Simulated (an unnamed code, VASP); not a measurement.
# One calculation of Si36BMo18, two programs

```
Si Mo B
1.0
     9.65081    0.00000    0.00000
     0.00000    9.65081    0.00000
    -3.21694   -3.21694    7.87334
Si Mo B
36 18 1
Direct
  0.22283 0.22367 0.16349
  0.13961 0.11333 0.34056
  0.22229 0.22082 0.66630
  0.11067 0.11036 0.83393
  0.22237 0.55480 0.16501
  0.11478 0.44800 0.33655
  0.22056 0.55503 0.66473
  0.11264 0.44434 0.83137
  0.22287 0.88495 0.16346
  0.11480 0.77687 0.33675
  0.22096 0.88893 0.66580
  0.11080 0.77879 0.83441
  0.55169 0.22362 0.16342
  0.44441 0.11152 0.33447
  0.55456 0.22238 0.66658
  0.44585 0.11075 0.83548
  0.55336 0.55496 0.16522
  0.44478 0.44637 0.33498
  0.55485 0.55770 0.66720
  0.44204 0.44489 0.83301
  0.55173 0.88498 0.16365
  0.44494 0.77737 0.33519
  0.55540 0.88710 0.66883
  0.44470 0.77919 0.83547
  0.88634 0.24653 0.15938
  0.75319 0.11341 0.34082
  0.88813 0.22214 0.66628
  0.77761 0.11161 0.83393
  0.88822 0.55530 0.16573
  0.77612 0.44805 0.33678
  0.88900 0.55389 0.66473
  0.77736 0.44517 0.83362
  0.88641 0.86012 0.15966
  0.77608 0.77692 0.33673
  0.88939 0.88907 0.66628
  0.77893 0.77746 0.83392
  0.99980 0.00155 0.00425
  0.99819 0.99993 0.49595
  0.00048 0.33418 0.99837
  0.99786 0.32910 0.49435
  0.00104 0.66462 0.99895
  0.99959 0.66697 0.50007
  0.33276 0.00015 0.00013
  0.33512 0.99870 0.50125
  0.33233 0.33303 0.99824
  0.33454 0.33483 0.50018
  0.33226 0.66573 0.99890
  0.33402 0.66749 0.50131
  0.67063 0.00188 0.00585
  0.66557 0.99925 0.50182
  0.66486 0.33446 0.99920
  0.66528 0.33489 0.50101
  0.66491 0.66520 0.00004
  0.66672 0.66742 0.50197
  0.91609 0.08364 0.25010
```

Alike in both runs: functional PBE; k mesh 2 × 2 × 2; occupations methfessel-paxton of order 1, width 0.1 eV; no spin polarisation.

The unnamed code relaxed the structure, and its values are those at the end. VASP's run is a single point on that final structure, the one shown.

|  | VASP | unnamed code |
| --- | --- | --- |
| version | VASP 6.6.1 | unnamed code |
| potentials or method | VASP PAW PBE potentials, release 64 (Si, Mo_sv, B) | plane-wave PAW DFT |
| plane-wave cutoff (eV) | 520 | 420 |
| valence electrons in the cell | 399 | 399 |

|  | VASP | unnamed code | unnamed code less VASP |
| --- | --- | --- | --- |
| rms of the force components (eV/Å) | 0.005 | 0.004 | -0.0014 |

The k mesh is coarse, so the values compare programs but aren't converged.

How long it took:

- unnamed code: 127 s of wall time on 8 threads of an Intel Xeon at 2.5 GHz (Skylake/Cascade Lake), started by `dft run input.yaml --threads 8 --pin off --max-ram 19783MiB --backend cpu --events-out ev --progress --plain --runs-dir out`.

Each run was timed once on a shared host, so it is rough. The unnamed code's time covers its whole relaxation, of 7 steps. The unnamed code was a development build.
